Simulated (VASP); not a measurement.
A run of VASP 6.6.1:

POSCAR

```
Pb
1.0
    0.0000000000      3.5042207232      3.5042207232
    3.5042207232      0.0000000000      3.5042207232
    3.5042207232      3.5042207232      0.0000000000
Pb
2
Direct
    0.5000000000      0.5000000000      0.5000000000
    0.7500000000      0.7500000000      0.7500000000
```

The input INCAR.step1:

```
SYSTEM = Pb
ALGO = Normal ; EDIFF = 1E-5
ENCUT = 550 ; GGA = PE
GGA_COMPAT = .FALSE. ; ISMEAR = 0
LASPH = .TRUE. ; LCHARG = .FALSE.
LREAL = .FALSE. ; LWAVE = .TRUE.
NBANDS = 21 ; NELM = 120
PREC = Accurate ; SIGMA = 0.1
```

The input INCAR.step2:

```
SYSTEM = Pb
ALGO = Normal ; EDIFF = 1E-6
ENCUT = 550 ; GGA_COMPAT = .FALSE.
ISIF = 2 ; ISMEAR = 0
ISTART = 1 ; LASPH = .TRUE.
LCHARG = .FALSE. ; LMIXTAU = .TRUE.
LREAL = .FALSE. ; LWAVE = .FALSE.
METAGGA = R2SCAN ; NBANDS = 21
NELM = 120 ; PREC = Accurate
SIGMA = 0.1
```

The input KPOINTS:

```
k-points
0
G
  4 4 4
  0 0 0
```

Potentials or basis: VASP PAW PBE potentials, release 64 (Pb_d).

Run with:

```bash
$ cat potpaw_PBE.64/Pb_d/POTCAR > POTCAR
$ cp INCAR.step1 INCAR
$ mpirun -np 1 vasp_std > vasp.out
$ cp INCAR.step2 INCAR
$ mpirun -np 1 vasp_std > vasp.out
```

Hardware: 1 thread of Intel Xeon 8259CL, with other jobs on the host.

Task: Estimate the wall time of this run.

Result: It took 64 s on 1 thread of Intel Xeon 8259CL, with other jobs on the host, peak memory 0.26 GiB. Counts: k points 8.
